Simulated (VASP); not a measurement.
# MgS (Fm-3m) in VASP: notebook

Runs on MgS. Level: LDA. Tasks: single point.

Program: VASP 6.6.1. These are calculated values, not measurements. Logs are shortened: lines on timing, memory, paths and dates and some standing lists are left out, and cuts for length are marked.

## Step 1: The cell of the first run

The structure is cubic, space group Fm-3m (No. 225). The conventional cell has a = 5.130 Å, b = 5.130 Å, c = 5.130 Å, α = 90.00°, β = 90.00°, γ = 90.00°. Within 3.4 Å of Mg (site symmetry m-3m) lie 6 S at 2.56 Å. S (site symmetry m-3m) has 6 Mg at 2.56 Å within 3.4 Å.

## Step 2: Single point, LDA

Contents of INCAR:

```
SYSTEM = MgS
ALGO = Normal ; EDIFF = 1E-6
ENCUT = 600 ; GGA_COMPAT = .False.
ISIF = 2 ; ISMEAR = 0
LASPH = .True. ; LCHARG = .False.
LREAL = .False. ; LWAVE = .False.
NBANDS = 16 ; NELM = 120
PREC = Accurate ; SIGMA = 0.02
```

Contents of KPOINTS:

```
k-points
0
Gamma
  6 6 6
  0 0 0
```

Contents of POSCAR:

```
MgS
1.0
    3.6272394084      0.0000000000      0.0000000000
    0.0000000000      3.6272394084      0.0000000000
    0.0000000000      0.0000000000      5.1296911574
Mg S
2 2
Direct
    0.0000000000      0.0000000000      0.0000000000
    0.5000000000      0.5000000000      0.5000000000
    0.5000000000      0.5000000000      0.0000000000
    0.0000000000      0.0000000000      0.5000000000
```

Potentials or basis: VASP PAW LDA potentials, release 64 (Mg, S).

Launch:

```sh
$ cat potpaw_LDA.64/Mg/POTCAR potpaw_LDA.64/S/POTCAR > POTCAR
$ mpirun -np 1 vasp_std > vasp.out
```

OUTCAR:

```text
SYSTEM = MgS
   EDIFF = 1E-6
   ENCUT = 600
   ISIF = 2
   ISMEAR = 0
   LASPH = .True.
   LREAL = .False.
   NELM = 120
   PREC = Accurate

 ion  position               nearest neighbor table
   1  0.000  0.000  0.000-   4 2.56   4 2.56   3 2.56   3 2.56   3 2.56   3 2.56   2 3.63   2 3.63
                             2 3.63   2 3.63   2 3.63   2 3.63   2 3.63   2 3.63
   2  0.500  0.500  0.500-   3 2.56   3 2.56   4 2.56   4 2.56   4 2.56   4 2.56   1 3.63   1 3.63
                             1 3.63   1 3.63   1 3.63   1 3.63   1 3.63   1 3.63
   3  0.500  0.500  0.000-   2 2.56   2 2.56   1 2.56   1 2.56   1 2.56   1 2.56
   4  0.000  0.000  0.500-   1 2.56   1 2.56   2 2.56   2 2.56   2 2.56   2 2.56

  LATTYP: Found a simple tetragonal cell.
 ALAT       =     3.6272394084
 C/A-ratio  =     1.4142135602

  Lattice vectors:

 A1 = (   3.6272394084,   0.0000000000,   0.0000000000)
 A2 = (   0.0000000000,   3.6272394084,   0.0000000000)
 A3 = (   0.0000000000,   0.0000000000,   5.1296911574)

Analysis of symmetry for initial positions (statically):
=====================================================================
 Subroutine PRICEL returns following result:

  LATTYP: Found a face centered cubic cell.
 ALAT       =     5.1296911614

  Lattice vectors:

 A1 = (  -1.8136197042,  -1.8136197042,  -2.5648455787)
 A2 = (   1.8136197042,  -1.8136197042,  -2.5648455787)
 A3 = (   0.0000000000,  -3.6272394084,   0.0000000000)

   2 primitive cells build up your supercell.

 Routine SETGRP: Setting up the symmetry group for a
 simple tetragonal supercell.

 Subroutine GETGRP returns: Found 16 space group operations
 (whereof 16 operations were pure point group operations)
 out of a pool of 16 trial point group operations.

The static configuration has the point symmetry D_4h.

Analysis of symmetry for dynamics (positions and initial velocities):
=====================================================================
 Subroutine PRICEL returns following result:

  LATTYP: Found a face centered cubic cell.
 ALAT       =     5.1296911614

  Lattice vectors:

 A1 = (  -1.8136197042,  -1.8136197042,  -2.5648455787)
 A2 = (   1.8136197042,  -1.8136197042,  -2.5648455787)
 A3 = (   0.0000000000,  -3.6272394084,   0.0000000000)

   2 primitive cells build up your supercell.

 Routine SETGRP: Setting up the symmetry group for a
 simple tetragonal supercell.

 Subroutine GETGRP returns: Found 16 space group operations
 (whereof 16 operations were pure point group operations)
 out of a pool of 16 trial point group operations.

The dynamic configuration has the point symmetry D_4h.

 Subroutine INISYM returns: Found 16 space group operations
 (whereof 16 operations are pure point group operations),
 and found     2 'primitive' translations

----------------------------------------------------------------------------------------

                                     Primitive cell

  volume of cell :      33.7453

  direct lattice vectors                    reciprocal lattice vectors
    -1.813619704 -1.813619704 -2.564845579    -0.275691755  0.000000000 -0.194943510
     1.813619704 -1.813619704 -2.564845579     0.275691755  0.000000000 -0.194943510
     0.000000000 -3.627239408  0.000000000     0.000000000 -0.275691755  0.194943510

  length of vectors
     3.627239406  3.627239406  3.627239408     0.337652064  0.337652064  0.337652064

  position of ions in fractional coordinates (direct lattice)
     0.000000000  0.000000000  0.000000000
     0.500000000  0.500000000  0.500000000

  ion indices of the primitive-cell ions
   primitive index   ion index
                 1           1
                 2           4

----------------------------------------------------------------------------------------

 KPOINTS: k-points

Automatic generation of k-mesh.
 Grid dimensions read from file:
 generate k-points for:    6    6    6

 Generating k-lattice:

  Cartesian coordinates                     Fractional coordinates (reciprocal lattice)
     0.045948626  0.000000000  0.000000000     0.166666667  0.000000000  0.000000000
     0.000000000  0.045948626  0.000000000     0.000000000  0.166666667  0.000000000
     0.000000000  0.000000000  0.032490585     0.000000000  0.000000000  0.166666667

  Length of vectors
     0.045948626  0.045948626  0.032490585

  Shift w.r.t. Gamma in fractional coordinates (k-lattice)
     0.000000000  0.000000000  0.000000000

 Subroutine IBZKPT returns following result:
 ===========================================

 Found     40 irreducible k-points:

 Following reciprocal coordinates:
            Coordinates               Weight
  0.000000  0.000000  0.000000      1.000000
  0.166667  0.000000  0.000000      4.000000
  0.333333  0.000000  0.000000      4.000000
  0.500000  0.000000  0.000000      2.000000
  0.166667  0.166667  0.000000      4.000000
  0.333333  0.166667  0.000000      8.000000
[... 16 lines left out ...]
  0.333333  0.000000  0.333333      8.000000
  0.500000  0.000000  0.333333      4.000000
 [... further k-points ...]
   k-points           NKPTS =     40   k-points in BZ     NKDIM =     40   number of bands    NBANDS=     16
   number of dos      NEDOS =    301   number of ions     NIONS =      4
   total plane-waves  NPLWV =  37800
   dimension x,y,z NGX =    30 NGY =   30 NGZ =   42
   dimension x,y,z NGXF=    60 NGYF=   60 NGZF=   84
   ions per type =               2   2
   NGX,Y,Z   is equivalent  to a cutoff of  13.75, 13.75, 13.61 a.u.
   NGXF,Y,Z  is equivalent  to a cutoff of  27.50, 27.50, 27.22 a.u.
 SYSTEM =  MgS
   PREC   = accura    normal or accurate (medium, high low for compatibility)
   ISTART =      0    job   : 0-new  1-cont  2-samecut
   ICHARG =      2    charge: 1-file 2-atom 10-const
   ISPIN  =      1    spin polarized calculation?
   LNONCOLLINEAR =      F non collinear calculations
   LSORBIT =      F    spin-orbit coupling
   LASPH  =      T    aspherical Exc in radial PAW
   ENCUT  =  600.0 eV  44.10 Ry    6.64 a.u.   7.24  7.24 10.25*2*pi/ulx,y,z
   NELM   =    120;   NELMIN=  2; NELMDL= -5     # of ELM steps
   EDIFF  = 0.1E-05   stopping-criterion for ELM
   LREAL  =      F    real-space projection
   EDIFFG = 0.1E-04   stopping-criterion for IOM
   NSW    =      0    number of steps for IOM
   IBRION =     -1    ionic relax: 0-MD 1-quasi-New 2-CG
   NFREE  =      0    steps in history (QN), initial steepest desc. (CG)
   ISIF   =      2    stress and relaxation
   ISYM   =      2    0-nonsym 1-usesym 2-fastsym
   POTIM  = 0.5000    time-step for ionic-motion
   TEBEG  =    0.0;   TEEND  =   0.0 temperature during run
   PSTRESS=    0.0 pullay stress
   NELECT =      16.0000    total number of electrons
   NUPDOWN=      -1.0000    fix difference up-down
   EMIN   =  10.00;   EMAX   =-10.00  energy-range for DOS
   EFERMI =   0.00;   METHOD = LEGACY
   ISMEAR =     0;   SIGMA  =   0.02  broadening in eV -4-tet -1-fermi 0-gaus
   EFERMI_NEDOS =   21; number of points for ismear=-14 and -15
   IALGO  =     38    algorithm
   IMIX   =      4    mixing-type and parameters
     AMIX     =   0.40;   BMIX     =  1.00
     AMIX_MAG =   1.60;   BMIX_MAG =  1.00
  volume/ion in A,a.u.               =      16.87       113.86
  Fermi-wavevector in a.u.,A,eV,Ry     =   1.013212  1.914693 13.967718  1.026598
  Thomas-Fermi vector in A             =   2.146367
   LORBIT       =      0    0 simple, 1 ext, 2 COOP (PROOUT), +10 PAW based schemes
   GGA     = CA    functional components
   LHFCALC =     F    Hartree Fock is set to
   AEXX    =    0.0000 exact exchange contribution
   IVDW    =     0    specifies the selected vdW correction
   LEPSILON=     F    determine dielectric tensor
   LRPA    =     F    only Hartree local field effects (RPA)
 non-spin polarized calculation
 Gauss-broadening in eV      SIGMA  =   0.02
  energy-cutoff  :      600.00
  volume of cell :       67.49
 maximum number of plane-waves:      2316
 NGX is ok and might be reduce to    30

 number of electron      16.0000001 magnetization

 Free energy of the ion-electron system (eV)
  ---------------------------------------------------
  ext. energy  EPLUGINS =         0.00000000
  ---------------------------------------------------
  free energy    TOTEN  =       -19.18300554 eV

  energy without entropy =      -19.18300554  energy(sigma->0) =      -19.18300554

 E-fermi :   4.0846     XC(G=0): -10.1647

 val. band max:        3.9749153403   @ k =   0.0000   0.0000   0.0000
 cond. band min:       6.6226699889   @ k =   0.0000   0.0000   0.0000
 fundamental gap:      2.6477546487
 Fermi energy:         4.0845733520

 k-point     1 :       0.0000    0.0000    0.0000
  band No.  band energies     occupation
      1      -8.9174      2.00000
      2      -7.0563      2.00000
      3      -0.5076      2.00000
      4       2.1682      2.00000
      5       2.1682      2.00000
      6       3.9746      2.00000
[... 8 lines left out ...]
     15      14.2836      0.00000
     16      14.2837      0.00000

 k-point     2 :       0.1667    0.0000    0.0000
  band No.  band energies     occupation
      1      -8.7238      2.00000
      2      -7.0405      2.00000
      3      -0.2729      2.00000
      4       1.2127      2.00000
      5       2.3228      2.00000
      6       2.8170      2.00000
[... 8 lines left out ...]
     15      13.0586      0.00000
     16      14.0704      0.00000

 k-point     3 :       0.3333    0.0000    0.0000
  band No.  band energies     occupation
      1      -8.2019      2.00000
      2      -7.1322      2.00000
      3       0.0992      2.00000
      4       0.4088      2.00000
      5       1.1187      2.00000
      6       2.6533      2.00000
[... 8 lines left out ...]
     15      12.8678      0.00000
     16      12.9783      0.00000
[... 362 lines left out ...]
 k-point    23 :       0.3333    0.0000    0.3333
  band No.  band energies     occupation
      1      -7.9293      2.00000
      2      -7.3851      2.00000
      3      -0.7315      2.00000
      4      -0.0946      2.00000
      5       2.2546      2.00000
      6       2.9762      2.00000
[... 8 lines left out ...]
     15      13.4666      0.00000
     16      13.5225      0.00000

 k-point    24 :       0.5000    0.0000    0.3333
  band No.  band energies     occupation
      1      -7.4927      2.00000
      2      -7.4927      2.00000
      3      -0.9547      2.00000
      4      -0.9547      2.00000
      5       2.9216      2.00000
      6       2.9216      2.00000
[... 8 lines left out ...]
     15      14.4394      0.00000
     16      14.4394      0.00000

 [... further k-points ...]
[... 5 lines left out ...]
  --------------------------------------------------------------------------------------
  -------------------------------------------------------------------------------------
  Total       -0.2357437     -0.2357437     -0.2578596      0.0000000     -0.0000000      0.0000000
  in kB       -5.5963770     -5.5963770     -6.1213931      0.0000000     -0.0000000      0.0000000
  external PRESSURE =      -5.7713823 kB  Pullay stress =       0.0000000 kB

 VOLUME and BASIS-vectors are now :
 -----------------------------------------------------------------------------
  energy-cutoff  :      600.00
  volume of cell :       67.49
      direct lattice vectors                 reciprocal lattice vectors
     3.627239408  0.000000000  0.000000000     0.275691755  0.000000000  0.000000000
     0.000000000  3.627239408  0.000000000     0.000000000  0.275691755  0.000000000
     0.000000000  0.000000000  5.129691157     0.000000000  0.000000000  0.194943510

 POSITION                                       TOTAL-FORCE (eV/Angst)
 -----------------------------------------------------------------------------------
      0.00000      0.00000      0.00000        -0.000000     -0.000000      0.000000
      1.81362      1.81362      2.56485         0.000000      0.000000      0.000000
      1.81362      1.81362      0.00000         0.000000      0.000000     -0.000000
      0.00000      0.00000      2.56485        -0.000000     -0.000000      0.000000
 -----------------------------------------------------------------------------------
    total drift:                                0.000000      0.000000      0.000000

  FREE ENERGIE OF THE ION-ELECTRON SYSTEM (eV)
  ---------------------------------------------------
  free  energy   TOTEN  =       -19.1830055351 eV

  energy  without entropy=      -19.1830055351  energy(sigma->0) =      -19.18300554
```

Wall time 71 s (1 thread of Intel Xeon 8481C, shared host); peak memory 0.18 GiB.

What came out:

```yaml
Free_energy: -19.1830 eV
Pressure: -0.6 GPa
Band_gap_on_the_k_mesh: 2.65 eV
```

Levels at points of the mesh, in eV from the valence-band top:
| k point | band 6 | band 7 | band 8 | band 9 | band 10 | band 11 |
| --- | --- | --- | --- | --- | --- | --- |
| (0.00, 0.00, 0.00) | 0.00 | 0.00 | 0.00 | 2.65 | 3.84 | 4.12 |
| (0.50, 0.00, 0.00) | -2.52 | -0.69 | -0.69 | 5.56 | 5.56 | 7.72 |
| (0.50, 0.50, 0.00) | -1.81 | -1.81 | -1.81 | 2.65 | 2.65 | 4.12 |
| (0.00, 0.00, 0.50) | -1.05 | -1.05 | -1.05 | 4.97 | 4.97 | 5.39 |
| (0.50, 0.00, 0.50) | -0.65 | -0.64 | -0.64 | 4.44 | 4.44 | 6.79 |
| (0.50, 0.50, 0.50) | -3.47 | -2.54 | -2.54 | 5.25 | 5.25 | 7.90 |

A k mesh can miss the band edges.

## Step 3: Single point, LDA

Contents of INCAR:

```
  PREC = Accurate
  ENCUT = 600
  EDIFF = 1E-6
  ISMEAR = 0
  SIGMA = 0.02
  LREAL = False
  LASPH = True
  NELM = 120
  ALGO = Normal
  ISIF = 2
  LWAVE = False
  LCHARG = False
  GGA = CA
  NBANDS = 16
  GGA_COMPAT = False
```

Contents of KPOINTS:

```
Automatic mesh
0
Gamma
  6 6 6
```

POSCAR is that of step 2.

Potentials or basis: VASP PAW LDA potentials, release 64 (Mg, S).

Launch:

```sh
$ cat potpaw_LDA.64/Mg/POTCAR potpaw_LDA.64/S/POTCAR > POTCAR
$ mpirun -np 1 vasp_std > vasp.out
```

Run time: 55 s. Hardware: 1 thread of Intel Xeon (Emerald Rapids), shared host; peak memory 0.18 GiB.

The run converged. Its results:

```
Free energy            : -19.1830 eV
Pressure               : -0.6 GPa
Band gap on the k mesh : 2.65 eV
```

Levels at points of the mesh, in eV from the valence-band top:
```
           k point  band 4  band 5  band 6  band 7  band 8  band 9  band 10  band 11  band 12  band 13
(0.00, 0.00, 0.00)   -1.81   -1.81    0.00    0.00    0.00    2.65     3.84     4.12     7.81     7.81
(0.50, 0.00, 0.00)   -3.92   -2.52   -2.52   -0.69   -0.69    5.56     5.56     7.72     7.72     7.86
(0.50, 0.50, 0.00)   -4.48   -1.81   -1.81   -1.81   -1.81    2.65     2.65     4.12     4.12    12.22
(0.00, 0.00, 0.50)   -2.68   -1.05   -1.05   -1.05   -1.05    4.97     4.97     5.39     5.39     8.32
(0.50, 0.00, 0.50)   -5.14   -0.65   -0.65   -0.64   -0.64    4.44     4.44     6.79     6.79     6.79
(0.50, 0.50, 0.50)   -3.47   -3.47   -3.47   -2.54   -2.54    5.25     5.25     7.90     7.90     7.90
```

A k mesh can miss the band edges.

## Step 4: Single point, LDA

Contents of INCAR:

```
PREC = Accurate
ENCUT = 600
EDIFF = 1E-6
ISMEAR = 0
SIGMA = 0.1
LREAL = False
LASPH = True
NELM = 120
ALGO = Normal
ISIF = 2
LWAVE = False
LCHARG = True
LELF = True
LVHAR = True
NBANDS = 16
GGA_COMPAT = False
```

Contents of KPOINTS:

```
regular mesh
0
Gamma
  6 6 4
```

POSCAR is that of step 3.

Launch:

```sh
$ cat potpaw_LDA.64/Mg/POTCAR potpaw_LDA.64/S/POTCAR > POTCAR
$ mpirun -np 1 vasp_std > vasp.out
```

It took 17 s on 1 thread of Intel Xeon 8481C, shared host; peak memory 0.18 GiB.

It converged, with:

| Item | Value |
| --- | --- |
| Free energy | -19.1830 eV |
| Pressure | -0.6 GPa |
| Band gap on the k mesh | 2.65 eV |

Levels at points of the mesh, in eV from the valence-band top:
```
           k point  band 4  band 5  band 6  band 7  band 8  band 9  band 10  band 11  band 12  band 13
(0.00, 0.00, 0.00)   -1.81   -1.81    0.00    0.00    0.00    2.65     3.84     4.12     7.81     7.81
(0.50, 0.00, 0.00)   -3.92   -2.52   -2.52   -0.69   -0.69    5.56     5.56     7.72     7.72     7.86
(0.50, 0.50, 0.00)   -4.48   -1.81   -1.81   -1.81   -1.81    2.65     2.65     4.12     4.12    12.22
(0.00, 0.00, 0.50)   -2.68   -1.05   -1.05   -1.05   -1.05    4.97     4.97     5.39     5.39     8.32
(0.50, 0.00, 0.50)   -5.14   -0.65   -0.65   -0.64   -0.64    4.44     4.44     6.79     6.79     6.79
(0.50, 0.50, 0.50)   -3.47   -3.47   -3.47   -2.54   -2.54    5.25     5.25     7.90     7.90     7.90
```

A k mesh can miss the band edges.

## Step 5: Single point, LDA

Contents of INCAR:

```
PREC = Accurate
ENCUT = 600
EDIFF = 1E-6
ISMEAR = 0
SIGMA = 0.02
LREAL = F
LASPH = T
NELM = 120
ALGO = Normal
ISIF = 2
LWAVE = F
LCHARG = F
NBANDS = 16
GGA_COMPAT = F
```

Contents of KPOINTS:

```
regular mesh
0
Gamma
  6 6 6
```

POSCAR is that of step 4.

Launch:

```sh
$ cat potpaw_LDA.64/Mg/POTCAR potpaw_LDA.64/S/POTCAR > POTCAR
$ mpirun -np 1 vasp_std > vasp.out
```

Wall time 39 s (1 thread of Intel Xeon 8481C, shared host); peak memory 0.19 GiB.

Results (log left out):

```
Free energy            : -19.1830 eV
Pressure               : -0.6 GPa
Band gap on the k mesh : 2.65 eV
```

Levels at points of the mesh, in eV from the valence-band top:
```tsv
k point	band 6	band 7	band 8	band 9	band 10	band 11
(0.00, 0.00, 0.00)	0.00	0.00	0.00	2.65	3.84	4.12
(0.50, 0.00, 0.00)	-2.52	-0.69	-0.69	5.56	5.56	7.72
(0.50, 0.50, 0.00)	-1.81	-1.81	-1.81	2.65	2.65	4.12
(0.00, 0.00, 0.50)	-1.05	-1.05	-1.05	4.97	4.97	5.39
(0.50, 0.00, 0.50)	-0.65	-0.64	-0.64	4.44	4.44	6.79
(0.50, 0.50, 0.50)	-3.47	-2.54	-2.54	5.25	5.25	7.90
```

A k mesh can miss the band edges.
